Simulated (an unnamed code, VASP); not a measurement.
**One calculation of TiTeW3, two programs**

```
CELL_PARAMETERS angstrom
4.99911 0.00000 0.00000
0.00000 4.99911 0.00000
0.00000 0.00000 4.89886
ATOMIC_POSITIONS crystal
Ti 0.00000 0.00000 0.50000
Te 0.00000 0.00000 0.00000
W 0.00000 0.50000 0.50000
W 0.50000 0.00000 0.50000
W 0.50000 0.50000 0.00000
```

Alike in both runs: task single point; functional PBE; k mesh 4 × 4 × 4; occupations gaussian, width 0.1 eV; no spin polarisation.

|  | VASP | unnamed code |
| --- | --- | --- |
| version | VASP 6.6.1 | unnamed code |
| potentials or method | VASP PAW PBE potentials, release 64 (Ti_sv, Te, W_sv) | scalar-relativistic, plane waves, PAW |
| plane-wave cutoff (eV) | 520 | 420 |
| valence electrons in the cell | 60 | 70 |

VASP gave:

| Property | Result |
| --- | --- |
| gap on the k mesh at the Fermi level (eV) | none |
| pressure (GPa) | -14.3 |
| traceless stress, the component that is largest in VASP (GPa) | 4.43 |

Problem. Which values does the unnamed code return?

Solution. gap on the k mesh at the Fermi level (eV): none; pressure (GPa): -14.2; traceless stress, the component that is largest in VASP (GPa): 4.67.

A gap of «none» marks a metal or a gap that the smearing closes. With one functional, cell and mesh, what is left measures potentials, basis and numerics. VASP's potentials hold 60 valence electrons a cell and the unnamed code's 70, so a difference there can come from the potentials and not from the codes.

Neither program's run includes spin-orbit coupling.

Cost of the runs:

|  | VASP | unnamed code |
| --- | --- | --- |
| wall time | not given | 5 s |
| run on | 1 core | 1 thread |
| processor | Intel Xeon Platinum 8488C (Sapphire Rapids) | Arm Neoverse V2 |
| launch command | `mpirun -np 1 vasp_std > vasp.out` | `dft run input.yaml --threads 1 --pin off --max-ram 2560MiB --backend cpu --events-out ev --progress --plain --runs-dir out` |

Each time is that of a single run on a shared host, so it is rough. A time includes anything else that the run computed. The unnamed code was a development build. These times show the scale of the cost.
